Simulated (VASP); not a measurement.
# Re in VASP: further runs

Re is run at these levels: PBE; tasks: single point.

Program: VASP 6.6.1. These are calculated values, not measurements. Logs are shortened: lines on timing, memory, paths and dates and some standing lists are left out, and cuts for length are marked.

**1. The cell of the first run**

The cell holds a slab with vacuum, 4 atoms: a = 2.775 Å, b = 2.775 Å, c = 22.726 Å, α = 90.00°, β = 90.00°, γ = 120.00°.

**2. Single point, PBE**

INCAR reads:

```
PREC = Accurate ; ENCUT = 520
EDIFF = 1E-6 ; ISMEAR = -1
SIGMA = 0.05 ; LREAL = F
LASPH = T ; NELM = 120
ALGO = Normal ; ISIF = 2
LWAVE = F ; LCHARG = F
LDIPOL = T ; IDIPOL = 3
DIPOL = 0.5 0.5 0.500 ; GGA = PE
NBANDS = 22 ; GGA_COMPAT = F
NELMDL = -8
```

KPOINTS reads:

```
Automatic mesh
0
Gamma
  14 14 1
```

POSCAR reads:

```
Re
1.0
    2.7751003077      0.0000000000      0.0000000000
   -1.3875501538      2.4033073645      0.0000000000
    0.0000000000      0.0000000000     22.7256000000
Re
4
Direct
    0.8333333333      0.1666666667      0.3562110990
    0.1666666667      0.8333333333      0.4485193144
    0.8333333333      0.1666666667      0.5514806858
    0.1666666667      0.8333333333      0.6437889007
```

Potentials or basis: VASP PAW PBE potentials, release 64 (Re).

Run with:

```console
cat potpaw_PBE.64/Re/POTCAR > POTCAR
mpirun -np 1 vasp_std > vasp.out
```

OUTCAR:

```text
PREC = Accurate
   ENCUT = 520
   EDIFF = 1E-6
   ISMEAR = -1
   LREAL = F
   LASPH = T
   NELM = 120
   ISIF = 2
   GGA = PE
   NELMDL = -8

 ion  position               nearest neighbor table
   1  0.833  0.167  0.356-   2 2.64   2 2.64   2 2.64
   2  0.167  0.833  0.449-   1 2.64   1 2.64   1 2.64   3 2.84   3 2.84   3 2.84
   3  0.833  0.167  0.551-   4 2.64   4 2.64   4 2.64   2 2.84   2 2.84   2 2.84
   4  0.167  0.833  0.644-   3 2.64   3 2.64   3 2.64

  LATTYP: Found a hexagonal cell.
 ALAT       =     2.7751003077
 C/A-ratio  =     8.1891093943

  Lattice vectors:

 A1 = (   2.7751003077,   0.0000000000,   0.0000000000)
 A2 = (  -1.3875501538,   2.4033073645,   0.0000000000)
 A3 = (   0.0000000000,   0.0000000000,  22.7256000000)

Analysis of symmetry for initial positions (statically):
=====================================================================
 Subroutine PRICEL returns:
 Original cell was already a primitive cell.

 Routine SETGRP: Setting up the symmetry group for a
 hexagonal supercell.

 Subroutine GETGRP returns: Found 12 space group operations
 (whereof  4 operations were pure point group operations)
 out of a pool of 24 trial point group operations.

The static configuration has the point symmetry C_2h.
 The point group associated with its full space group is D_3d.

Analysis of symmetry for dynamics (positions and initial velocities):
=====================================================================
 Subroutine PRICEL returns:
 Original cell was already a primitive cell.

 Routine SETGRP: Setting up the symmetry group for a
 hexagonal supercell.

 Subroutine GETGRP returns: Found 12 space group operations
 (whereof  4 operations were pure point group operations)
 out of a pool of 24 trial point group operations.

The dynamic configuration has the point symmetry C_2h.
 The point group associated with its full space group is D_3d.

 Subroutine INISYM returns: Found 12 space group operations
 (whereof  4 operations are pure point group operations),
 and found     1 'primitive' translations

----------------------------------------------------------------------------------------

                                     Primitive cell

  volume of cell :     151.5665

  direct lattice vectors                    reciprocal lattice vectors
     2.775100308  0.000000000  0.000000000     0.360347335  0.208046631  0.000000000
    -1.387550154  2.403307364  0.000000000     0.000000000  0.416093262  0.000000000
     0.000000000  0.000000000 22.725600000     0.000000000  0.000000000  0.044003239

  length of vectors
     2.775100308  2.775100308 22.725600000     0.416093262  0.416093262  0.044003239

  position of ions in fractional coordinates (direct lattice)
     0.833333333  0.166666667  0.356211099
     0.166666667  0.833333333  0.448519314
     0.833333333  0.166666667  0.551480686
     0.166666667  0.833333333  0.643788901

  ion indices of the primitive-cell ions
   primitive index   ion index
                 1           1
                 2           2
                 3           3
                 4           4

----------------------------------------------------------------------------------------

 KPOINTS: Automatic mesh

Automatic generation of k-mesh.
 Grid dimensions read from file:
 generate k-points for:   14   14    1

 Generating k-lattice:

  Cartesian coordinates                     Fractional coordinates (reciprocal lattice)
     0.025739095  0.014860474  0.000000000     0.071428571  0.000000000  0.000000000
     0.000000000  0.029720947  0.000000000     0.000000000  0.071428571  0.000000000
     0.000000000  0.000000000  0.044003239     0.000000000  0.000000000  1.000000000

  Length of vectors
     0.029720947  0.029720947  0.044003239

  Shift w.r.t. Gamma in fractional coordinates (k-lattice)
     0.000000000  0.000000000  0.000000000

 Subroutine IBZKPT returns following result:
 ===========================================

 Found     24 irreducible k-points:

 Following reciprocal coordinates:
            Coordinates               Weight
  0.000000  0.000000  0.000000      1.000000
  0.071429  0.000000  0.000000      6.000000
  0.142857  0.000000  0.000000      6.000000
  0.214286  0.000000  0.000000      6.000000
  0.285714  0.000000  0.000000      6.000000
  0.357143  0.000000  0.000000      6.000000
[... 16 lines left out ...]
  0.285714  0.285714  0.000000      6.000000
  0.357143  0.285714  0.000000      6.000000
   k-points           NKPTS =     24   k-points in BZ     NKDIM =     24   number of bands    NBANDS=     22
   number of dos      NEDOS =    301   number of ions     NIONS =      4
   total plane-waves  NPLWV = 103680
   dimension x,y,z NGX =    24 NGY =   24 NGZ =  180
   dimension x,y,z NGXF=    48 NGYF=   48 NGZF=  360
   ions per type =               4
   NGX,Y,Z   is equivalent  to a cutoff of  14.38, 14.38, 13.17 a.u.
   NGXF,Y,Z  is equivalent  to a cutoff of  28.76, 28.76, 26.34 a.u.
 SYSTEM =  unknown system
   PREC   = accura    normal or accurate (medium, high low for compatibility)
   ISTART =      0    job   : 0-new  1-cont  2-samecut
   ICHARG =      2    charge: 1-file 2-atom 10-const
   ISPIN  =      1    spin polarized calculation?
   LNONCOLLINEAR =      F non collinear calculations
   LSORBIT =      F    spin-orbit coupling
   LASPH  =      T    aspherical Exc in radial PAW
   ENCUT  =  520.0 eV  38.22 Ry    6.18 a.u.   5.16  5.16 42.25*2*pi/ulx,y,z
   NELM   =    120;   NELMIN=  2; NELMDL= -8     # of ELM steps
   EDIFF  = 0.1E-05   stopping-criterion for ELM
   LREAL  =      F    real-space projection
   EDIFFG = 0.1E-04   stopping-criterion for IOM
   NSW    =      0    number of steps for IOM
   IBRION =     -1    ionic relax: 0-MD 1-quasi-New 2-CG
   NFREE  =      0    steps in history (QN), initial steepest desc. (CG)
   ISIF   =      2    stress and relaxation
   ISYM   =      2    0-nonsym 1-usesym 2-fastsym
   POTIM  = 0.5000    time-step for ionic-motion
   TEBEG  =    0.0;   TEEND  =   0.0 temperature during run
   PSTRESS=    0.0 pullay stress
   NELECT =      28.0000    total number of electrons
   NUPDOWN=      -1.0000    fix difference up-down
   EMIN   =  10.00;   EMAX   =-10.00  energy-range for DOS
   EFERMI =   0.00;   METHOD = LEGACY
   ISMEAR =    -1;   SIGMA  =   0.05  broadening in eV -4-tet -1-fermi 0-gaus
   EFERMI_NEDOS =   21; number of points for ismear=-14 and -15
   IALGO  =     38    algorithm
   IMIX   =      4    mixing-type and parameters
     AMIX     =   0.40;   BMIX     =  1.00
     AMIX_MAG =   1.60;   BMIX_MAG =  1.00
  volume/ion in A,a.u.               =      37.89       255.71
  Fermi-wavevector in a.u.,A,eV,Ry     =   0.932380  1.761943 11.827992  0.869333
  Thomas-Fermi vector in A             =   2.058972
   LORBIT       =      0    0 simple, 1 ext, 2 COOP (PROOUT), +10 PAW based schemes
   GGA     = PE    functional components
   LHFCALC =     F    Hartree Fock is set to
   AEXX    =    0.0000 exact exchange contribution
   IVDW    =     0    specifies the selected vdW correction
   LEPSILON=     F    determine dielectric tensor
   LRPA    =     F    only Hartree local field effects (RPA)
 non-spin polarized calculation
  energy-cutoff  :      520.00
  volume of cell :      151.57
 maximum number of plane-waves:      4119
 NGX is ok and might be reduce to    24

 dipolmoment           0.000000      0.000000     -0.000000 electrons x Angstroem

 number of electron      27.9999999 magnetization

 dipolmoment           0.000000      0.000000      0.000000 electrons x Angstroem

 Free energy of the ion-electron system (eV)
  ---------------------------------------------------
  ext. energy  EPLUGINS =         0.00000000
  ---------------------------------------------------
  free energy    TOTEN  =       -47.58935116 eV

  energy without entropy =      -47.56390039  energy(sigma->0) =      -47.57662578

 E-fermi :   0.0229     XC(G=0):  -6.2566

 val. band max:       -0.0048247099   @ k =   0.3571   0.1429   0.0000
 cond. band min:       0.0491128898   @ k =   0.4286   0.1429   0.0000
 fundamental gap:      0.0539375997
 Fermi energy:         0.0228989537

 k-point     1 :       0.0000    0.0000    0.0000
  band No.  band energies     occupation
      1      -9.1447      2.00000
      2      -7.8571      2.00000
      3      -6.5163      2.00000
      4      -6.3741      2.00000
      5      -2.1670      2.00000
      6      -1.6235      2.00000
[... 14 lines left out ...]
     21       1.9389      0.00000
     22       3.3027      0.00000

 k-point     2 :       0.0714    0.0000    0.0000
  band No.  band energies     occupation
      1      -8.9429      2.00000
      2      -7.6579      2.00000
      3      -6.3061      2.00000
      4      -6.1741      2.00000
      5      -2.4446      2.00000
      6      -1.9119      2.00000
[... 14 lines left out ...]
     21       1.9462      0.00000
     22       3.2860      0.00000

 k-point     3 :       0.1429    0.0000    0.0000
  band No.  band energies     occupation
      1      -8.3716      2.00000
      2      -7.1100      2.00000
      3      -5.7323      2.00000
      4      -5.6353      2.00000
      5      -3.0097      2.00000
      6      -2.4263      2.00000
[... 14 lines left out ...]
     21       2.0391      0.00000
     22       3.2832      0.00000
[... 476 lines left out ...]
 k-point    23 :       0.2857    0.2857    0.0000
  band No.  band energies     occupation
      1      -4.8145      2.00000
      2      -4.5733      2.00000
      3      -4.3918      2.00000
      4      -3.7727      2.00000
      5      -3.6308      2.00000
      6      -3.5953      2.00000
[... 14 lines left out ...]
     21       6.5879      0.00000
     22       7.1225      0.00000

 k-point    24 :       0.3571    0.2857    0.0000
  band No.  band energies     occupation
      1      -4.7863      2.00000
      2      -4.4589      2.00000
      3      -4.0991      2.00000
      4      -3.8977      2.00000
      5      -3.6825      2.00000
      6      -3.4833      2.00000
[... 14 lines left out ...]
     21       6.9464      0.00000
     22       6.9555      0.00000

------------------------ aborting loop because EDIFF is reached ----------------------------------------

 vacuum level on the upper side and lower side of the slab       (xc-potential included)        -0.221        -0.221

  FORCE on cell =-STRESS in cart. coord.  units (eV):
  Direction    XX          YY          ZZ          XY          YZ          ZX
  --------------------------------------------------------------------------------------
  -------------------------------------------------------------------------------------
  Total       -2.7700440     -2.7700440     -0.3201164     -0.0000000      0.0000000      0.0000000
  in kB      -29.2815380    -29.2815380     -3.3838816     -0.0000000      0.0000000      0.0000000
  external PRESSURE =     -20.6489858 kB  Pullay stress =       0.0000000 kB

 VOLUME and BASIS-vectors are now :
 -----------------------------------------------------------------------------
  energy-cutoff  :      520.00
  volume of cell :      151.57
      direct lattice vectors                 reciprocal lattice vectors
     2.775100308  0.000000000  0.000000000     0.360347335  0.208046631  0.000000000
    -1.387550154  2.403307364  0.000000000     0.000000000  0.416093262  0.000000000
     0.000000000  0.000000000 22.725600000     0.000000000  0.000000000  0.044003239

 POSITION                                       TOTAL-FORCE (eV/Angst)
 -----------------------------------------------------------------------------------
      2.08133      0.40055      8.09511         0.000000     -0.000000      0.066528
     -0.69378      2.00276     10.19287         0.000000     -0.000000     -0.074480
      2.08133      0.40055     12.53273         0.000000      0.000000      0.074480
     -0.69378      2.00276     14.63049        -0.000000      0.000000     -0.066528
 -----------------------------------------------------------------------------------
    total drift:                               -0.000000      0.000000      0.000001

  FREE ENERGIE OF THE ION-ELECTRON SYSTEM (eV)
  ---------------------------------------------------
  free  energy   TOTEN  =       -47.5893511593 eV

  energy  without entropy=      -47.5639003924  energy(sigma->0) =      -47.57662578

 vacuum level on the upper side and lower side of the slab         4.852         4.852
```

Run time: 6.1 min. Hardware: 1 thread of Intel Xeon 8481C, shared host; peak memory 0.33 GiB.

Results:

```
Free energy            : -47.5894 eV
Largest force          : 0.074 eV/Å
Band gap on the k mesh : zero (bands 14 and 15 overlap by 2.96 eV)
```

Forces in eV/Å, atoms in the order of the input:
```
Re   0.000  0.000  0.067
Re   0.000  0.000 -0.074
Re   0.000  0.000  0.074
Re   0.000  0.000 -0.067
```

Levels at points of the mesh, in eV from the Fermi level:
```
           k point  band 12  band 13  band 14  band 15  band 16  band 17
(0.00, 0.00, 0.00)    -1.16    -1.16    -0.93    -0.93    -0.07     0.93
(0.50, 0.00, 0.00)    -0.38     0.88     2.03     2.09     2.70     3.71
```

Caveat: spin-orbit coupling is left out, which moves the levels of the heavy elements.

**3. Single point, PBE**

This run uses another cell than the first one.

INCAR is that of step 2.

KPOINTS is that of step 2.

POSCAR reads:

```
Re
1.0
    2.7751003077      0.0000000000      0.0000000000
   -1.3875501538      2.4033073645      0.0000000000
    0.0000000000      0.0000000000     19.5354000000
Re
4
Direct
    0.8333333333      0.1666666667      0.3327298624
    0.1666666667      0.8333333333      0.4401123364
    0.8333333333      0.1666666667      0.5598876643
    0.1666666667      0.8333333333      0.6672701376
```

Potentials or basis: VASP PAW PBE potentials, release 64 (Re).

Run with:

```console
cat potpaw_PBE.64/Re/POTCAR > POTCAR
mpirun -np 1 vasp_std > vasp.out
```

Wall time 2.5 min (1 thread of Intel Xeon 8481C, shared host); peak memory 0.29 GiB.

The run converged. Its results:

```yaml
Free_energy: -47.5894 eV
Largest_force: 0.074 eV/Å
Band_gap_on_the_k_mesh: zero (bands 14 and 15 overlap by 2.96 eV)
```

Forces on the atoms (eV/Å):
```
Re   0.000  0.000  0.069
Re   0.000  0.000 -0.074
Re   0.000  0.000  0.074
Re   0.000  0.000 -0.069
```

Levels at points of the mesh, in eV from the Fermi level:
| k point | band 10 | band 11 | band 12 | band 13 | band 14 | band 15 | band 16 | band 17 | band 18 | band 19 |
| --- | --- | --- | --- | --- | --- | --- | --- | --- | --- | --- |
| (0.00, 0.00, 0.00) | -1.54 | -1.24 | -1.16 | -1.16 | -0.93 | -0.93 | -0.07 | 0.93 | 0.93 | 0.94 |
| (0.50, 0.00, 0.00) | -0.51 | -0.49 | -0.38 | 0.88 | 2.03 | 2.09 | 2.70 | 3.71 | 4.02 | 4.04 |

Caveat: spin-orbit coupling is left out, which moves the levels of the heavy elements.

[end of part 1 of 2]

The gap in the log of VASP goes by the Fermi energy; the results here count the filled bands.